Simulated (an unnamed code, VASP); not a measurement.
**Tl2SnH4 in VASP and in the unnamed code**

```
Tl Sn H
1.0
     5.83137    0.00000    0.00000
    -2.91569    5.05012    0.00000
     0.00000    0.00000    6.67494
Tl Sn H
2 1 4
Direct
  0.00000 0.00000 0.83600
  0.00000 0.00000 0.16400
  0.33333 0.66667 0.00000
  0.00000 0.00000 0.33278
  0.00000 0.00000 0.66722
  0.00000 0.00000 0.50000
  0.00000 0.00000 0.00000
```

Alike in both runs: task relaxation of cell and atoms; functional PBE; k mesh 3 × 3 × 4; occupations gaussian, width 0.1 eV; no spin polarisation.

|  | VASP | unnamed code |
| --- | --- | --- |
| version | VASP 6.6.1 | unnamed code |
| potentials or method | VASP PAW PBE potentials, release 64 (Tl_d, Sn_d, H), cutoff 600 eV | scalar-relativistic, plane waves, PAW |
| valence electrons in the cell | 44 | 44 |

|  | VASP | unnamed code | unnamed code less VASP |
| --- | --- | --- | --- |
| gap on the k mesh at the Fermi level, each at its own relaxed structure (eV) | none | none | - |
| relaxed volume (Å³/atom) | 19.35 | 19.91 | +0.557 |
| relaxed length of the cell vector where the two differ most in proportion (Å) | 11.598 | 11.932 | +0.3338 |

A gap of «none» marks a metal or a gap that the smearing closes.

The k mesh is coarse, so the values compare programs but aren't converged. Spin-orbit coupling is off throughout. Noted on VASP's run: the volume moved by over 15 %.

How long it took:

|  | VASP | unnamed code |
| --- | --- | --- |
| wall time | not given | 125 s |
| run on | 1 core | 1 thread |
| processor | Intel Xeon Platinum 8375C (Ice Lake) | Arm Neoverse V2 |
| launch command | `mpirun -np 1 vasp_std > vasp.out` | `dft run input.yaml --threads 1 --pin off --max-ram 2560MiB --backend cpu --events-out ev --progress --plain --runs-dir out` |

Each run was timed once on a shared host, so it is rough. The unnamed code's time covers its whole relaxation, of 29 steps. The unnamed code was a development build.
